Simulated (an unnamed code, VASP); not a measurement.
**One calculation of GaN, two programs**

Contents of INCAR:

```
  ALGO = Normal
  EDIFF = 1E-6
  ENCUT = 520
  GGA = PE
  ISIF = 2
  ISMEAR = 0
  LASPH = T
  LCHARG = F
  LREAL = F
  LWAVE = F
  NBANDS = 26
  NELM = 100
  PREC = Accurate
  SIGMA = 0.02
```

File KPOINTS:

```
k-points
0
Gamma
  12 12 6
```

POSCAR

```
GaN
1.0
    3.1733034704      0.0000000000      0.0000000000
   -1.5866517352      2.7481614193      0.0000000000
    0.0000000000      0.0000000000      5.1699048988
Ga N
2 2
Direct
    0.6666666667      0.3333333333      0.4991927542
    0.3333333333      0.6666666667      0.9991927542
    0.6666666667      0.3333333333      0.8758072458
    0.3333333333      0.6666666667      0.3758072458
```

Input for the unnamed code:

```yaml
crystal:
  lattice:
    - [3.1733034704, 0.0, 0.0]
    - [-1.5866517352, 2.7481614193, 0.0]
    - [0.0, 0.0, 5.1699048988]
  atoms:
    - { symbol: Ga, position: [0.6666666667, 0.3333333333, 0.4991927542] }
    - { symbol: Ga, position: [0.3333333333, 0.6666666667, 0.9991927542] }
    - { symbol: "N", position: [0.6666666667, 0.3333333333, 0.8758072458] }
    - { symbol: "N", position: [0.3333333333, 0.6666666667, 0.3758072458] }
basis:
  ecutwfc: 420
kpoints:
  mp_grid: { grid: [12, 12, 6] }
hamiltonian:
  xc: pbe
scf:
  occupations: { method: gaussian, width: 0.02 }
  algorithm: direct_min
output:
  forces: true
  eigenvalues: true
  stress: true
```

Alike in both runs: task single point; functional PBE; k mesh 12 × 12 × 6; occupations gaussian, width 0.02 eV; no spin polarisation.

|  | VASP | unnamed code |
| --- | --- | --- |
| version | VASP 6.6.1 | unnamed code |
| potentials or method | VASP PAW PBE potentials, release 64 (Ga_d, N) | scalar-relativistic, plane waves, PAW |
| plane-wave cutoff (eV) | 520 | 420 |
| valence electrons in the cell | 36 | 36 |

|  | VASP | unnamed code | unnamed code less VASP |
| --- | --- | --- | --- |
| gap on the k mesh at the Fermi level (eV) | 2.00 | 1.99 | -0.009 |
| pressure (GPa) | 8.1 | 8.0 | -0.06 |

Run times:

- unnamed code: 11 s of wall time on 1 thread of an Arm Neoverse V2, started by `dft run input.yaml --threads 1 --pin off --max-ram 2560MiB --backend cpu --events-out ev --progress --plain --runs-dir out`.

Each run was timed once on a shared host, so it is rough. A run may also have computed things that aren't shown. The unnamed code was a development build.
